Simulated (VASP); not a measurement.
Input of a VASP 6.6.1 run:

The input POSCAR:

```
P
1.0
    3.3822395516      0.0000000000      0.0000000000
    0.0000000000     35.9027419197      0.0000000000
    0.0000000000      0.0000000000      4.4931221687
P
4
Direct
    0.0000000000      0.9702614300      0.5921507200
    0.0000000000      0.0297385700      0.4078492800
    0.5000000000      0.0297385700      0.0921507200
    0.5000000000      0.9702614300      0.9078492800
```

File INCAR.step1:

```
PREC = Accurate
ENCUT = 520
ISMEAR = 0
SIGMA = 0.05
LREAL = F
LASPH = T
NELM = 80
NBANDS = 18
GGA = PE
ALGO = Normal
EDIFF = 1E-4
LWAVE = T
LCHARG = F
```

File INCAR.step2:

```
PREC = Accurate
ENCUT = 520
EDIFF = 1E-6
ISMEAR = 0
SIGMA = 0.05
LREAL = F
LASPH = T
NELM = 80
ALGO = Normal
ISIF = 2
LWAVE = F
LCHARG = F
METAGGA = R2SCAN
LMIXTAU = T
NBANDS = 18
ISTART = 1
```

The input KPOINTS:

```
Automatic mesh
0
Gamma
  8 1 6
```

Potentials or basis: VASP PAW PBE potentials, release 64 (P).

Launch:

```bash
$ cat potpaw_PBE.64/P/POTCAR > POTCAR
$ cp INCAR.step1 INCAR
$ mpirun -np 1 vasp_std > vasp.out
$ cp INCAR.step2 INCAR
$ mpirun -np 1 vasp_std > vasp.out
```

(1) Estimate the largest force.

(2) Estimate the band gap on the k mesh.

Answers

(1) 0.574 eV/Å.

(2) 0.81 eV.

Caveat: the cell differs from its parent crystal (strain +0.030 along x and y, -0.030 along z); there is no dipole correction, which matters where the two faces differ; the PAW data sets were made with another functional, which shifts forces and pressure a little.

The r2SCAN single point behind this (4 atoms in its input) took 12 min of wall time on one MPI rank of Intel Xeon 6975P-C (Granite Rapids). The host was shared, so the time is rough.
